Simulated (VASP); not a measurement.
Here is a VASP 6.6.1 calculation.

File INCAR:

```
PREC = Accurate ; ENCUT = 520
EDIFF = 1E-6 ; ISMEAR = 0
SIGMA = 0.01 ; LREAL = False
LASPH = True ; NELM = 150
ALGO = Normal ; ISIF = 2
LWAVE = False ; LCHARG = False
ISPIN = 2 ; MAGMOM = 1 1
LORBIT = 11 ; LMAXMIX = 4
GGA = PE ; NBANDS = 20
```

KPOINTS

```
Automatic mesh
0
Gamma
  1 1 1
```

POSCAR

```
Ir
1.0
    9.0000000000      0.0000000000      0.0000000000
    0.0000000000      9.0000000000      0.0000000000
    0.0000000000      0.0000000000     11.2400000000
Ir
2
Direct
    0.5000000000      0.5000000000      0.5992864800
    0.5000000000      0.5000000000      0.4003558700
```

Potentials or basis: VASP PAW PBE potentials, release 64 (Ir).

Launch:

```console
$ cat potpaw_PBE.64/Ir/POTCAR > POTCAR
$ mpirun -np 1 vasp_gam > vasp.out
```

Q: What does it give for the largest force?

A: 0.793 eV/Å.

Q: What does it give for the gap between the frontier levels?

A: 0.29 eV.

Q: What does it give for the net moment?

A: 4.00 μB per cell.

Forces in eV/Å, atoms in the order of the input:
```
Ir   0.000  0.000 -0.793
Ir   0.000  0.000  0.793
```

Caveat: spin-orbit coupling is left out, which moves the levels of the heavy elements.

The PBE single point behind this (2 atoms in its input) took 2.5 min of wall time on one MPI rank of Intel Xeon Platinum 8259CL (Skylake/Cascade Lake). The host was shared with other jobs, which can slow a run.
